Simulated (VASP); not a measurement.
# Na2S (I4/mmm) in VASP: single point with PBE

Aim: the single point of Na2S with PBE.

All numbers are computed with VASP 6.6.1; they aren't measurements. Logs are shortened: lines on timing, memory, paths and dates and some standing lists are left out, and cuts for length are marked.

## Step 1: The cell of the first run

It takes space group I4/mmm (No. 139, tetragonal). Conventional cell: a = 4.629 Å, b = 4.629 Å, c = 6.285 Å, α = 90.00°, β = 90.00°, γ = 90.00°. Within 3.7 Å of S (site symmetry 4/mmm) lie 8 Na at 2.80 Å. Within 3.7 Å of Na (site symmetry -4m2) lie 4 S at 2.80 Å and 6 Na at 3.14 to 3.27 Å.

## Step 2: Single point, PBE

Input file INCAR:

```
SYSTEM = Na2S
PREC = Accurate ; ENCUT = 500
EDIFF = 1E-6 ; ISMEAR = -1
SIGMA = 0.05 ; LREAL = .FALSE.
LASPH = .TRUE. ; NELM = 120
ALGO = Normal ; ISIF = 2
LWAVE = .FALSE. ; LCHARG = .FALSE.
GGA = PE ; NBANDS = 17
GGA_COMPAT = .FALSE.
```

Input file KPOINTS:

```
Automatic mesh
0
G
  6 6 6
  0 0 0
```

Input file POSCAR:

```
Na2S
1.0
    0.0000000000      3.2735000000      3.1425600000
    3.2735000000      0.0000000000      3.1425600000
    3.2735000000      3.2735000000      0.0000000000
S Na
1 2
Direct
    0.0000000000      0.0000000000      0.0000000000
    0.7500000000      0.7500000000      0.7500000000
    0.2500000000      0.2500000000      0.2500000000
```

Potentials or basis: VASP PAW PBE potentials, release 64 (S, Na_pv).

Command:

```console
> cat potpaw_PBE.64/S/POTCAR potpaw_PBE.64/Na_pv/POTCAR > POTCAR
> mpirun -np 1 vasp_std > vasp.out
```

OUTCAR:

```text
SYSTEM = Na2S
   PREC = Accurate
   ENCUT = 500
   EDIFF = 1E-6
   ISMEAR = -1
   LREAL = .FALSE.
   LASPH = .TRUE.
   NELM = 120
   ISIF = 2
   GGA = PE

 ion  position               nearest neighbor table
   1  0.000  0.000  0.000-
   2  0.750  0.750  0.750-
   3  0.250  0.250  0.250-

  LATTYP: Found a body centered tetragonal cell.
 ALAT       =     4.6294280964
 C/A-ratio  =     1.3576450199

  Lattice vectors:

 A1 = (   0.0000000000,  -3.2735000000,  -3.1425600000)
 A2 = (   0.0000000000,   3.2735000000,  -3.1425600000)
 A3 = (   3.2735000000,   0.0000000000,   3.1425600000)

Analysis of symmetry for initial positions (statically):
=====================================================================
 Subroutine PRICEL returns:
 Original cell was already a primitive cell.

 Routine SETGRP: Setting up the symmetry group for a
 body centered tetragonal supercell.

 Subroutine GETGRP returns: Found 16 space group operations
 (whereof 16 operations were pure point group operations)
 out of a pool of 16 trial point group operations.

The static configuration has the point symmetry D_4h.

Analysis of symmetry for dynamics (positions and initial velocities):
=====================================================================
 Subroutine PRICEL returns:
 Original cell was already a primitive cell.

 Routine SETGRP: Setting up the symmetry group for a
 body centered tetragonal supercell.

 Subroutine GETGRP returns: Found 16 space group operations
 (whereof 16 operations were pure point group operations)
 out of a pool of 16 trial point group operations.

The dynamic configuration has the point symmetry D_4h.

 Subroutine INISYM returns: Found 16 space group operations
 (whereof 16 operations are pure point group operations),
 and found     1 'primitive' translations

----------------------------------------------------------------------------------------

                                     Primitive cell

  volume of cell :      67.3501

  direct lattice vectors                    reciprocal lattice vectors
     0.000000000  3.273500000  3.142560000    -0.152741714  0.152741714  0.159105952
     3.273500000  0.000000000  3.142560000     0.152741714 -0.152741714  0.159105952
     3.273500000  3.273500000  0.000000000     0.152741714  0.152741714 -0.159105952

  length of vectors
     4.537784217  4.537784217  4.629428096     0.268281133  0.268281133  0.268281133

  position of ions in fractional coordinates (direct lattice)
     0.000000000  0.000000000  0.000000000
     0.750000000  0.750000000  0.750000000
     0.250000000  0.250000000  0.250000000

  ion indices of the primitive-cell ions
   primitive index   ion index
                 1           1
                 2           2
                 3           3

----------------------------------------------------------------------------------------

 KPOINTS: Automatic mesh

Automatic generation of k-mesh.
 Grid dimensions read from file:
 generate k-points for:    6    6    6

 Generating k-lattice:

  Cartesian coordinates                     Fractional coordinates (reciprocal lattice)
    -0.025456952  0.025456952  0.026517659     0.166666667  0.000000000  0.000000000
     0.025456952 -0.025456952  0.026517659     0.000000000  0.166666667  0.000000000
     0.025456952  0.025456952 -0.026517659     0.000000000  0.000000000  0.166666667

  Length of vectors
     0.044713522  0.044713522  0.044713522

  Shift w.r.t. Gamma in fractional coordinates (k-lattice)
     0.000000000  0.000000000  0.000000000

 Subroutine IBZKPT returns following result:
 ===========================================

 Found     30 irreducible k-points:

 Following reciprocal coordinates:
            Coordinates               Weight
  0.000000  0.000000  0.000000      1.000000
  0.166667 -0.000000  0.000000      8.000000
  0.333333  0.000000  0.000000      8.000000
  0.500000  0.000000  0.000000      4.000000
  0.166667  0.166667  0.000000      2.000000
  0.333333  0.166667  0.000000      8.000000
[... 16 lines left out ...]
  0.333333  0.000000  0.333333      4.000000
  0.500000  0.000000  0.333333     16.000000
 [... further k-points ...]
   k-points           NKPTS =     30   k-points in BZ     NKDIM =     30   number of bands    NBANDS=     17
   number of dos      NEDOS =    301   number of ions     NIONS =      3
   total plane-waves  NPLWV =  46656
   dimension x,y,z NGX =    36 NGY =   36 NGZ =   36
   dimension x,y,z NGXF=    72 NGYF=   72 NGZF=   72
   ions per type =               1   2
   NGX,Y,Z   is equivalent  to a cutoff of  13.19, 13.19, 12.93 a.u.
   NGXF,Y,Z  is equivalent  to a cutoff of  26.38, 26.38, 25.86 a.u.
 SYSTEM =  Na2S
   PREC   = accura    normal or accurate (medium, high low for compatibility)
   ISTART =      0    job   : 0-new  1-cont  2-samecut
   ICHARG =      2    charge: 1-file 2-atom 10-const
   ISPIN  =      1    spin polarized calculation?
   LNONCOLLINEAR =      F non collinear calculations
   LSORBIT =      F    spin-orbit coupling
   LASPH  =      T    aspherical Exc in radial PAW
   ENCUT  =  500.0 eV  36.75 Ry    6.06 a.u.   8.27  8.27  8.44*2*pi/ulx,y,z
   NELM   =    120;   NELMIN=  2; NELMDL= -5     # of ELM steps
   EDIFF  = 0.1E-05   stopping-criterion for ELM
   LREAL  =      F    real-space projection
   EDIFFG = 0.1E-04   stopping-criterion for IOM
   NSW    =      0    number of steps for IOM
   IBRION =     -1    ionic relax: 0-MD 1-quasi-New 2-CG
   NFREE  =      0    steps in history (QN), initial steepest desc. (CG)
   ISIF   =      2    stress and relaxation
   ISYM   =      2    0-nonsym 1-usesym 2-fastsym
   POTIM  = 0.5000    time-step for ionic-motion
   TEBEG  =    0.0;   TEEND  =   0.0 temperature during run
   PSTRESS=    0.0 pullay stress
   NELECT =      20.0000    total number of electrons
   NUPDOWN=      -1.0000    fix difference up-down
   EMIN   =  10.00;   EMAX   =-10.00  energy-range for DOS
   EFERMI =   0.00;   METHOD = LEGACY
   ISMEAR =    -1;   SIGMA  =   0.05  broadening in eV -4-tet -1-fermi 0-gaus
   EFERMI_NEDOS =   21; number of points for ismear=-14 and -15
   IALGO  =     38    algorithm
   IMIX   =      4    mixing-type and parameters
     AMIX     =   0.40;   BMIX     =  1.00
     AMIX_MAG =   1.60;   BMIX_MAG =  1.00
  volume/ion in A,a.u.               =      22.45       151.50
  Fermi-wavevector in a.u.,A,eV,Ry     =   1.092208  2.063974 16.230643  1.192919
  Thomas-Fermi vector in A             =   2.228469
   LORBIT       =      0    0 simple, 1 ext, 2 COOP (PROOUT), +10 PAW based schemes
   GGA     = PE    functional components
   LHFCALC =     F    Hartree Fock is set to
   AEXX    =    0.0000 exact exchange contribution
   IVDW    =     0    specifies the selected vdW correction
   LEPSILON=     F    determine dielectric tensor
   LRPA    =     F    only Hartree local field effects (RPA)
 non-spin polarized calculation
  energy-cutoff  :      500.00
  volume of cell :       67.35
 maximum number of plane-waves:      1727
 NGX is ok and might be reduce to    36
   NGX = 17   NGY = 17   NGZ = 17

 number of electron      19.9999994 magnetization

 Free energy of the ion-electron system (eV)
  ---------------------------------------------------
  ext. energy  EPLUGINS =         0.00000000
  ---------------------------------------------------
  free energy    TOTEN  =        -9.94970574 eV

  energy without entropy =       -9.94970574  energy(sigma->0) =       -9.94970574

 E-fermi :   1.4998     XC(G=0):  -7.9672

 val. band max:        0.4026670501   @ k =   0.0000   0.0000   0.0000
 cond. band min:       2.9648927955   @ k =   0.0000   0.0000   0.0000
 fundamental gap:      2.5622257454
 Fermi energy:         1.4998117808

 k-point     1 :       0.0000    0.0000    0.0000
  band No.  band energies     occupation
      1     -21.8421      2.00000
      2     -21.8052      2.00000
      3     -21.8052      2.00000
      4     -21.7576      2.00000
      5     -21.7556      2.00000
      6     -21.7556      2.00000
[... 9 lines left out ...]
     16      10.0394      0.00000
     17      11.5353      0.00000

 k-point     2 :       0.1667   -0.0000    0.0000
  band No.  band energies     occupation
      1     -21.8372      2.00000
      2     -21.8029      2.00000
      3     -21.8022      2.00000
      4     -21.7644      2.00000
      5     -21.7602      2.00000
      6     -21.7592      2.00000
[... 9 lines left out ...]
     16       9.4890      0.00000
     17      11.1748      0.00000

 k-point     3 :       0.3333    0.0000    0.0000
  band No.  band energies     occupation
      1     -21.8235      2.00000
      2     -21.7963      2.00000
      3     -21.7938      2.00000
      4     -21.7820      2.00000
      5     -21.7714      2.00000
      6     -21.7689      2.00000
[... 9 lines left out ...]
     16      10.3129      0.00000
     17      11.0111      0.00000

 k-point     4 :       0.5000    0.0000    0.0000
  band No.  band energies     occupation
      1     -21.8050      2.00000
      2     -21.8029      2.00000
      3     -21.7860      2.00000
      4     -21.7834      2.00000
      5     -21.7827      2.00000
      6     -21.7806      2.00000
[... 9 lines left out ...]
     16      11.7970      0.00000
     17      12.0693      0.00000
[... 343 lines left out ...]
      1     -21.8661      2.00000
      2     -21.8252      2.00000
      3     -21.8031      2.00000
      4     -21.7628      2.00000
      5     -21.7462      2.00000
      6     -21.7431      2.00000
[... 9 lines left out ...]
     16      11.7978      0.00000
     17      12.5909      0.00000

 k-point    23 :       0.3333    0.0000    0.3333
  band No.  band energies     occupation
      1     -21.8509      2.00000
      2     -21.8172      2.00000
      3     -21.8137      2.00000
      4     -21.7550      2.00000
      5     -21.7525      2.00000
      6     -21.7500      2.00000
[... 9 lines left out ...]
     16      11.3010      0.00000
     17      13.1254      0.00000

 k-point    24 :       0.5000    0.0000    0.3333
  band No.  band energies     occupation
      1     -21.8474      2.00000
      2     -21.8297      2.00000
      3     -21.8122      2.00000
      4     -21.7579      2.00000
      5     -21.7529      2.00000
      6     -21.7438      2.00000
[... 9 lines left out ...]
     16      12.1353      0.00000
     17      12.5476      0.00000

 [... further k-points ...]
[... 5 lines left out ...]
  --------------------------------------------------------------------------------------
  -------------------------------------------------------------------------------------
  Total        0.4407093      0.4407093      1.0925766      0.0000000      0.0000000      0.0000000
  in kB       10.4839393     10.4839393     25.9910728      0.0000000      0.0000000      0.0000000
  external PRESSURE =      15.6529838 kB  Pullay stress =       0.0000000 kB

 VOLUME and BASIS-vectors are now :
 -----------------------------------------------------------------------------
  energy-cutoff  :      500.00
  volume of cell :       67.35
      direct lattice vectors                 reciprocal lattice vectors
     0.000000000  3.273500000  3.142560000    -0.152741714  0.152741714  0.159105952
     3.273500000  0.000000000  3.142560000     0.152741714 -0.152741714  0.159105952
     3.273500000  3.273500000  0.000000000     0.152741714  0.152741714 -0.159105952

 POSITION                                       TOTAL-FORCE (eV/Angst)
 -----------------------------------------------------------------------------------
      0.00000      0.00000      0.00000         0.000000     -0.000000      0.000000
      4.91025      4.91025      4.71384        -0.000000      0.000000     -0.000000
      1.63675      1.63675      1.57128        -0.000000     -0.000000      0.000000
 -----------------------------------------------------------------------------------
    total drift:                                0.000000      0.000000      0.000000

  FREE ENERGIE OF THE ION-ELECTRON SYSTEM (eV)
  ---------------------------------------------------
  free  energy   TOTEN  =        -9.9497057363 eV

  energy  without entropy=       -9.9497057362  energy(sigma->0) =       -9.94970574
```

Wall time 17 s (1 thread of Intel Xeon 6975P-C (Granite Rapids), shared host); peak memory 0.2 GiB.

Results:

```
Free energy            : -9.9497 eV
Pressure               : 1.6 GPa
Band gap on the k mesh : 2.56 eV
```

Stress tensor (GPa, compression positive):
```
1.05 0.00 0.00
0.00 1.05 0.00
0.00 0.00 2.60
```

Levels at points of the mesh, in eV from the valence-band top:
| k point | band 8 | band 9 | band 10 | band 11 | band 12 | band 13 |
| --- | --- | --- | --- | --- | --- | --- |
| (0.00, 0.00, 0.00) | -0.07 | -0.07 | 0.00 | 2.56 | 7.83 | 7.83 |
| (0.50, 0.00, 0.00) | -1.75 | -0.24 | -0.12 | 4.89 | 6.56 | 7.03 |
| (0.50, 0.50, 0.00) | -1.49 | -0.59 | -0.59 | 3.81 | 5.92 | 9.00 |
| (0.50, 0.00, 0.50) | -1.61 | -0.48 | -0.47 | 3.82 | 6.15 | 8.57 |
